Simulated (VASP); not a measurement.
# Si10C10Cl in VASP: single point with LDA

Aim: the single point of Si10C10Cl with LDA.

Everything below comes from runs of VASP 6.6.1. Logs are shortened: lines on timing, memory, paths and dates and some standing lists are left out, and cuts for length are marked.

### Step 1. The cell of the first run

The cell holds a slab with vacuum, 42 atoms: a = 6.166 Å, b = 8.720 Å, c = 21.666 Å, α = 90.00°, β = 90.00°, γ = 90.00°.

### Step 2. Single point, LDA

Contents of INCAR:

```
SYSTEM = Si10C10Cl
ALGO = Normal
EDIFF = 1E-6
ENCUT = 520
GGA = CA
GGA_COMPAT = .FALSE.
ISIF = 2
ISMEAR = 0
LASPH = .TRUE.
LCHARG = .FALSE.
LREAL = Auto
LWAVE = .FALSE.
NBANDS = 114
NELM = 120
NELMDL = -8
PREC = Accurate
SIGMA = 0.03
```

Contents of KPOINTS:

```
k-points
0
G
  3 2 1
  0 0 0
```

Contents of POSCAR:

```
Si10C10Cl
1.0
    6.1659711319      0.0000000000      0.0000000000
    0.0000000000      8.7200000000      0.0000000000
    0.0000000000      0.0000000000     21.6659711319
Si C Cl
20 20 2
Direct
    0.0000000000      0.0000000000      0.1153883200
    0.7500000000      0.2500000000      0.1865364200
    0.2500000000      0.2500000000      0.1865364200
    0.5000000000      0.0000000000      0.1153883200
    0.5005846900      0.0052138400      0.2567136200
    0.2522239300      0.2528773900      0.3315899300
    0.7485142700      0.2520034400      0.3323480900
    1.0000976100      0.0053042400      0.2566784800
    1.0026313900      0.0214563000      0.3883266500
    0.4988260500      0.0224623400      0.3888726000
    0.0000000000      0.5000000000      0.1153883200
    0.7500000000      0.7500000000      0.1865364200
    0.2500000000      0.7500000000      0.1865364200
    0.5000000000      0.5000000000      0.1153883200
    0.5018600200      0.5014138400      0.2580655200
    0.2515126500      0.7532237600      0.3257171600
    0.7509014800      0.7494154600      0.3305068900
    0.9980693400      0.5031199900      0.2564909600
    0.9888743700      0.5262229500      0.3890095700
    0.5097532000      0.5085570900      0.4015222200
    0.0000000000      0.3750000000      0.1865364200
    0.5000000000      0.3750000000      0.1865364200
    0.7500000000      0.1250000000      0.1153883200
    0.2500000000      0.1250000000      0.1153883200
    0.4990235200      0.3784369500      0.3310416900
    1.0016310100      0.3759833700      0.3295894700
    0.2503461900      0.1291077400      0.2582813200
    0.7502403200      0.1296431800      0.2586261600
    0.7514413100      0.1180786700      0.3989086000
    0.2499223200      0.1222878700      0.3980642200
    0.0000000000      0.8750000000      0.1865364200
    0.5000000000      0.8750000000      0.1865364200
    0.7500000000      0.6250000000      0.1153883200
    0.2500000000      0.6250000000      0.1153883200
    0.5009734500      0.8724232500      0.3281757900
    1.0010119000      0.8721478600      0.3275417500
    0.2502907500      0.6239461600      0.2576077000
    0.7494395600      0.6268928800      0.2578737600
    0.7491423000      0.6292500800      0.4007334700
    0.2512116900      0.6284156800      0.3988455200
    0.4915336300      0.3976806500      0.4856613600
    0.2441372100      0.7652171300      0.4617824200
```

Potentials or basis: VASP PAW LDA potentials, release 64 (Si, C, Cl).

Command:

```bash
> cat potpaw_LDA.64/Si/POTCAR potpaw_LDA.64/C/POTCAR potpaw_LDA.64/Cl/POTCAR > POTCAR
> mpirun -np 1 vasp_std > vasp.out
```

OUTCAR:

```text
SYSTEM = Si10C10Cl
   EDIFF = 1E-6
   ENCUT = 520
   GGA = CA
   ISIF = 2
   ISMEAR = 0
   LASPH = .TRUE.
   LREAL = Auto
   NELM = 120
   NELMDL = -8
   PREC = Accurate

 ion  position               nearest neighbor table
   1  0.000  0.000  0.115-  31 1.89  24 1.89  23 1.89   8 3.06  13 3.08   3 3.08   2 3.08  12 3.08
                             4 3.08   4 3.08
   2  0.750  0.250  0.187-  28 1.88  23 1.89  21 1.89  22 1.89   5 3.04   8 3.04   1 3.08   4 3.08
                            11 3.08  14 3.08   3 3.08   3 3.08  18 3.08  15 3.09
   3  0.250  0.250  0.187-  27 1.88  24 1.89  21 1.89  22 1.89   8 3.04   5 3.04   1 3.08   4 3.08
                            11 3.08  14 3.08   2 3.08   2 3.08  18 3.10  15 3.10   6 3.14
   4  0.500  0.000  0.115-  32 1.89  24 1.89  23 1.89   5 3.06  13 3.08   3 3.08   2 3.08  12 3.08
                             1 3.08   1 3.08
   5  0.501  0.005  0.257-  28 1.88  27 1.88  32 1.90  35 1.93  10 2.87   2 3.04   3 3.04   4 3.06
                            16 3.07   8 3.08   8 3.09  12 3.10   6 3.10  13 3.11   7 3.11  17 3.15
   6  0.252  0.253  0.332-  30 1.84  25 1.87  26 1.88  27 1.92  10 2.81   9 2.82   7 3.06  15 3.10
                             5 3.10   7 3.11   8 3.12  20 3.13  18 3.14  19 3.14   3 3.14
   7  0.749  0.252  0.332-  29 1.86  25 1.89  26 1.90  28 1.92  10 2.81   9 2.82   6 3.06  20 3.07
                            19 3.07  15 3.10   6 3.11   5 3.11   8 3.12  18 3.14
   8  0.000  0.005  0.257-  27 1.88  28 1.88  31 1.90  36 1.92   9 2.86   3 3.04   2 3.04   1 3.06
                            16 3.08   5 3.08   5 3.09  13 3.10  12 3.11   6 3.12   7 3.12  17 3.15
   9  0.003  0.021  0.388-  30 1.77  29 1.78  36 1.85   6 2.82   7 2.82   8 2.86  10 3.06  17 3.10
                            10 3.11  16 3.11
  10  0.499  0.022  0.389-  30 1.78  29 1.78  35 1.86   7 2.81   6 2.81   5 2.87   9 3.06   9 3.11
                            17 3.11  16 3.12
  11  0.000  0.500  0.115-  21 1.89  33 1.89  34 1.89  18 3.06   2 3.08   3 3.08  12 3.08  13 3.08
                            14 3.08  14 3.08
  12  0.750  0.750  0.187-  38 1.88  33 1.89  31 1.89  32 1.89  18 3.04  15 3.07  11 3.08  14 3.08
                             1 3.08   4 3.08  13 3.08  13 3.08   5 3.10   8 3.11  17 3.12
  13  0.250  0.750  0.187-  34 1.89  32 1.89  31 1.89  37 1.89  16 3.02  18 3.06  11 3.08  14 3.08
                             1 3.08   4 3.08  12 3.08  12 3.08  15 3.08   8 3.10   5 3.11
  14  0.500  0.500  0.115-  22 1.89  33 1.89  34 1.89  13 3.08   2 3.08   3 3.08  12 3.08  11 3.08
                            11 3.08  15 3.09
  15  0.502  0.501  0.258-  38 1.88  37 1.88  22 1.90  25 1.91  16 3.06  18 3.06  12 3.07  17 3.08
                            13 3.08   2 3.09  14 3.09   6 3.10   3 3.10   7 3.10  18 3.11  20 3.11
  16  0.252  0.753  0.326-  37 1.86  35 1.86  36 1.86  40 1.92  19 2.90  13 3.02  15 3.06   5 3.07
[... 14 lines left out ...]
  26  0.002  0.376  0.330-  19 1.84   6 1.88   7 1.90  18 1.93
  27  0.250  0.129  0.258-   3 1.88   8 1.88   5 1.88   6 1.92
  28  0.750  0.130  0.259-   2 1.88   5 1.88   8 1.88   7 1.92
  29  0.751  0.118  0.399-   9 1.78  10 1.78   7 1.86
  30  0.250  0.122  0.398-   9 1.77  10 1.78   6 1.84
  31  0.000  0.875  0.187-   1 1.89  12 1.89  13 1.89   8 1.90
  32  0.500  0.875  0.187-   4 1.89  12 1.89  13 1.89   5 1.90
  33  0.750  0.625  0.115-  12 1.89  11 1.89  14 1.89
  34  0.250  0.625  0.115-  13 1.89  11 1.89  14 1.89
  35  0.501  0.872  0.328-  10 1.86  16 1.86  17 1.88   5 1.93
  36  0.001  0.872  0.328-   9 1.85  16 1.86  17 1.88   8 1.92
  37  0.250  0.624  0.258-  16 1.86  18 1.88  15 1.88  13 1.89
  38  0.749  0.627  0.258-  18 1.88  15 1.88  12 1.88  17 1.90
  39  0.749  0.629  0.401-  19 1.75  20 1.81  17 1.85
  40  0.251  0.628  0.399-  42 1.81  19 1.86  20 1.91  16 1.92
  41  0.492  0.398  0.486-  20 2.07
  42  0.244  0.765  0.462-  40 1.81

  LATTYP: Found a simple orthorhombic cell.
 ALAT       =     6.1659711319
 B/A-ratio  =     1.4142135624
 C/A-ratio  =     3.5137970432

  Lattice vectors:

 A1 = (   6.1659711319,   0.0000000000,   0.0000000000)
 A2 = (   0.0000000000,   8.7200000000,   0.0000000000)
 A3 = (   0.0000000000,   0.0000000000,  21.6659711319)

Analysis of symmetry for initial positions (statically):
=====================================================================
 Subroutine PRICEL returns:
 Original cell was already a primitive cell.

 Routine SETGRP: Setting up the symmetry group for a
 simple orthorhombic supercell.

 Subroutine GETGRP returns: Found  1 space group operations
 (whereof  1 operations were pure point group operations)
 out of a pool of  8 trial point group operations.

The static configuration has the point symmetry C_1 .

Analysis of symmetry for dynamics (positions and initial velocities):
=====================================================================
 Subroutine PRICEL returns:
 Original cell was already a primitive cell.

[... 117 lines left out ...]

 KPOINTS: k-points

Automatic generation of k-mesh.
 Grid dimensions read from file:
 generate k-points for:    3    2    1

 Generating k-lattice:

  Cartesian coordinates                     Fractional coordinates (reciprocal lattice)
     0.054060151  0.000000000  0.000000000     0.333333333  0.000000000  0.000000000
     0.000000000  0.057339450  0.000000000     0.000000000  0.500000000  0.000000000
     0.000000000  0.000000000  0.046155328     0.000000000  0.000000000  1.000000000

  Length of vectors
     0.054060151  0.057339450  0.046155328

  Shift w.r.t. Gamma in fractional coordinates (k-lattice)
     0.000000000  0.000000000  0.000000000

 Subroutine IBZKPT returns following result:
 ===========================================

 Found      4 irreducible k-points:

 Following reciprocal coordinates:
            Coordinates               Weight
  0.000000  0.000000  0.000000      1.000000
  0.333333  0.000000  0.000000      2.000000
  0.000000  0.500000  0.000000      1.000000
  0.333333  0.500000  0.000000      2.000000
   k-points           NKPTS =      4   k-points in BZ     NKDIM =      4   number of bands    NBANDS=    114
   number of dos      NEDOS =    301   number of ions     NIONS =     42
   total plane-waves  NPLWV = 544320
   dimension x,y,z NGX =    48 NGY =   70 NGZ =  162
   dimension x,y,z NGXF=    96 NGYF=  140 NGZF=  324
   ions per type =              20  20   2
   NGX,Y,Z   is equivalent  to a cutoff of  12.94, 13.35, 12.43 a.u.
   NGXF,Y,Z  is equivalent  to a cutoff of  25.88, 26.69, 24.86 a.u.
 SYSTEM =  Si10C10Cl
   PREC   = accura    normal or accurate (medium, high low for compatibility)
   ISTART =      0    job   : 0-new  1-cont  2-samecut
   ICHARG =      2    charge: 1-file 2-atom 10-const
   ISPIN  =      1    spin polarized calculation?
   LNONCOLLINEAR =      F non collinear calculations
   LSORBIT =      F    spin-orbit coupling
   LASPH  =      T    aspherical Exc in radial PAW
   ENCUT  =  520.0 eV  38.22 Ry    6.18 a.u.  11.46 16.21 40.28*2*pi/ulx,y,z
   NELM   =    120;   NELMIN=  2; NELMDL= -8     # of ELM steps
   EDIFF  = 0.1E-05   stopping-criterion for ELM
   LREAL  =      T    real-space projection
   EDIFFG = 0.1E-04   stopping-criterion for IOM
   NSW    =      0    number of steps for IOM
   IBRION =     -1    ionic relax: 0-MD 1-quasi-New 2-CG
   NFREE  =      0    steps in history (QN), initial steepest desc. (CG)
   ISIF   =      2    stress and relaxation
   ISYM   =      2    0-nonsym 1-usesym 2-fastsym
   POTIM  = 0.5000    time-step for ionic-motion
   TEBEG  =    0.0;   TEEND  =   0.0 temperature during run
   PSTRESS=    0.0 pullay stress
   NELECT =     174.0000    total number of electrons
   NUPDOWN=      -1.0000    fix difference up-down
   EMIN   =  10.00;   EMAX   =-10.00  energy-range for DOS
   EFERMI =   0.00;   METHOD = LEGACY
   ISMEAR =     0;   SIGMA  =   0.03  broadening in eV -4-tet -1-fermi 0-gaus
   EFERMI_NEDOS =   21; number of points for ismear=-14 and -15
   IALGO  =     38    algorithm
   IMIX   =      4    mixing-type and parameters
     AMIX     =   0.40;   BMIX     =  1.00
     AMIX_MAG =   1.60;   BMIX_MAG =  1.00
  volume/ion in A,a.u.               =      27.74       187.17
  Fermi-wavevector in a.u.,A,eV,Ry     =   0.868612  1.641439 10.265418  0.754487
  Thomas-Fermi vector in A             =   1.987316
   LORBIT       =      0    0 simple, 1 ext, 2 COOP (PROOUT), +10 PAW based schemes
   GGA     = CA    functional components
   LHFCALC =     F    Hartree Fock is set to
   AEXX    =    0.0000 exact exchange contribution
   IVDW    =     0    specifies the selected vdW correction
   LEPSILON=     F    determine dielectric tensor
   LRPA    =     F    only Hartree local field effects (RPA)
 non-spin polarized calculation
 Gauss-broadening in eV      SIGMA  =   0.03
  energy-cutoff  :      520.00
  volume of cell :     1164.92
 maximum number of plane-waves:     31480
 NGX is ok and might be reduce to    48
   NGX = 23   NGY = 33   NGZ = 81

 number of electron     173.9999988 magnetization

 Free energy of the ion-electron system (eV)
  ---------------------------------------------------
  ext. energy  EPLUGINS =         0.00000000
  ---------------------------------------------------
  free energy    TOTEN  =      -316.45599020 eV

  energy without entropy =     -316.44954401  energy(sigma->0) =     -316.45276710

 E-fermi :  -0.0285     XC(G=0):  -5.3148

 val. band max:       -0.0347953242   @ k =   0.0000   0.0000   0.0000
 cond. band min:      -0.0259744229   @ k =   0.0000   0.5000   0.0000
 fundamental gap:      0.0088209013
 Fermi energy:        -0.0284900456

 k-point     1 :       0.0000    0.0000    0.0000
  band No.  band energies     occupation
      1     -17.4159      2.00000
      2     -15.7994      2.00000
      3     -15.4757      2.00000
      4     -14.4747      2.00000
      5     -14.3073      2.00000
      6     -14.1598      2.00000
[... 397 lines left out ...]
     98       3.2000      0.00000
     99       3.3838      0.00000
 [bands above 99 left out]

------------------------ aborting loop because EDIFF is reached ----------------------------------------

  FORCE on cell =-STRESS in cart. coord.  units (eV):
  Direction    XX          YY          ZZ          XY          YZ          ZX
  --------------------------------------------------------------------------------------
  -------------------------------------------------------------------------------------
  Total      -16.0084210    -23.5137089    -17.2051907      0.3018278     -6.5890463      0.0412738
  in kB      -22.0172436    -32.3396703    -23.6632254      0.4151200     -9.0622703      0.0567661
  external PRESSURE =     -26.0067131 kB  Pullay stress =       0.0000000 kB

 VOLUME and BASIS-vectors are now :
 -----------------------------------------------------------------------------
  energy-cutoff  :      520.00
  volume of cell :     1164.92
      direct lattice vectors                 reciprocal lattice vectors
     6.165971132  0.000000000  0.000000000     0.162180454  0.000000000  0.000000000
     0.000000000  8.720000000  0.000000000     0.000000000  0.114678899  0.000000000
     0.000000000  0.000000000 21.665971132     0.000000000  0.000000000  0.046155328

 POSITION                                       TOTAL-FORCE (eV/Angst)
 -----------------------------------------------------------------------------------
      0.00000      0.00000      2.50000         0.005532      2.881365      1.709957
      4.62448      2.18000      4.04149        -0.044441     -0.185987     -0.926854
      1.54149      2.18000      4.04149         0.058680     -0.181071     -0.926035
      3.08299      0.00000      2.50000        -0.001945      2.891043      1.713448
      3.08659      0.04546      5.56195         0.001711     -0.015450     -0.026976
      1.55521      2.20509      7.18422        -0.005451      0.049563      0.070937
[... 34 lines left out ...]
      3.03078      3.46778     10.52233        -0.000118      0.167247     -0.379122
      1.50534      6.67269     10.00496         0.024110     -0.269842     -0.473267
 -----------------------------------------------------------------------------------
    total drift:                               -0.012553      0.001255     -0.007383

  FREE ENERGIE OF THE ION-ELECTRON SYSTEM (eV)
  ---------------------------------------------------
  free  energy   TOTEN  =      -316.4559901984 eV

  energy  without entropy=     -316.4495440060  energy(sigma->0) =     -316.45276710
```

Wall time 43 min (1 thread of Intel Xeon 8259CL, shared host); peak memory 0.9 GiB.

Results:

- Free energy: -316.4560 eV
- Largest force: 3.561 eV/Å
- Band gap on the k mesh: zero (bands 87 and 88 overlap by 0.01 eV)

Forces in eV/Å, atoms in the order of the input:
```
Si   0.006  2.881  1.710
Si  -0.044 -0.186 -0.927
Si   0.059 -0.181 -0.926
Si  -0.002  2.891  1.713
Si   0.002 -0.015 -0.027
Si  -0.005  0.050  0.071
Si   0.005  0.033  0.071
Si  -0.002 -0.014 -0.026
Si   0.011  0.036  0.000
Si  -0.010  0.038  0.002
Si  -0.019  3.038  1.779
Si  -0.045 -0.386 -0.949
Si   0.026 -0.407 -1.142
Si   0.038  3.034  1.864
Si  -0.009  0.000 -0.016
Si   0.009 -0.021  0.069
Si  -0.008  0.019  0.064
Si   0.008 -0.013 -0.023
Si   0.024  0.084 -0.014
Si  -0.039  0.005  0.159
C   -0.021 -0.810 -0.363
C    0.024 -0.750 -0.247
C    0.009 -1.963 -0.171
C   -0.017 -1.948 -0.193
C    0.016 -0.013  0.016
C   -0.019  0.037  0.007
C   -0.001 -0.021  0.008
C   -0.002 -0.029  0.002
C   -0.015 -0.106 -0.338
C    0.015 -0.131 -0.313
C    0.007 -0.639 -0.240
C    0.003 -0.637 -0.224
C   -0.006 -1.975 -0.246
C   -0.013 -1.911 -0.203
C   -0.017  0.050  0.024
C    0.012  0.041  0.037
C   -0.007  0.027 -0.005
C    0.010 -0.003  0.005
C    0.025 -0.179 -0.276
C   -0.030  0.177  0.119
Cl   0.000  0.167 -0.379
Cl   0.024 -0.270 -0.473
```

Caveat: the k points lie up to 0.36 Å⁻¹ apart.
